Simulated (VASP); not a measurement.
Wanted: the native input for a VASP 6.6.1 run.

```
Task                   : single point
Functional             : PBE
Dispersion             : D4
Potentials or basis    : VASP PAW PBE potentials, release 64 (I, Cd)
Cutoff                 : 400 eV
k mesh                 : 12 × 12 × 1
Occupations            : gaussian, width 0.04 eV
Spin                   : no spin polarisation
Dipole correction      : yes
Further INCAR settings : ALGO = Normal; EDIFF = 1e-06; NBANDS = 20; NELMDL = -8
```

The structure of CdI2 lies in POSCAR:

```
CdI2
1.0
    4.1798608472      0.0000000000      0.0000000000
   -2.0899304236      3.6198656779      0.0000000000
    0.0000000000      0.0000000000     28.6800000000
I Cd
2 1
Direct
    0.3333333333      0.6666666667      0.2639470525
    0.6666666667      0.3333333333      0.3866460014
    0.0000000000      0.0000000000      0.3253421504
```

The input as run:

INCAR

```
PREC = Accurate ; ENCUT = 400
EDIFF = 1E-6 ; ISMEAR = 0
SIGMA = 0.04 ; LREAL = False
LASPH = True ; NELM = 120
ALGO = Normal ; ISIF = 2
LWAVE = False ; LCHARG = True
LDIPOL = True ; IDIPOL = 3
DIPOL = 0.5 0.5 0.325 ; GGA = PE
IVDW = 13 ; LELF = True
LVHAR = True ; LVACPOTAV = True
NBANDS = 20 ; GGA_COMPAT = False
NELMDL = -8
```

KPOINTS

```
regular mesh
0
Gamma
  12 12 1
```

Potentials or basis: VASP PAW PBE potentials, release 64 (I, Cd).

Run with:

```bash
$ cat potpaw_PBE.64/I/POTCAR potpaw_PBE.64/Cd/POTCAR > POTCAR
$ mpirun -np 1 vasp_std > vasp.out
```

It gave:

- Largest force: 0.028 eV/Å
- Band gap on the k mesh: 2.37 eV (least direct gap 2.65 eV)
- Dispersion energy per atom: -0.282 eV

Caveat: spin-orbit coupling is left out, which moves the levels of the heavy elements.

It took 4.3 min on 1 thread of Intel Xeon 8481C (shared host), peak memory 0.41 GiB.
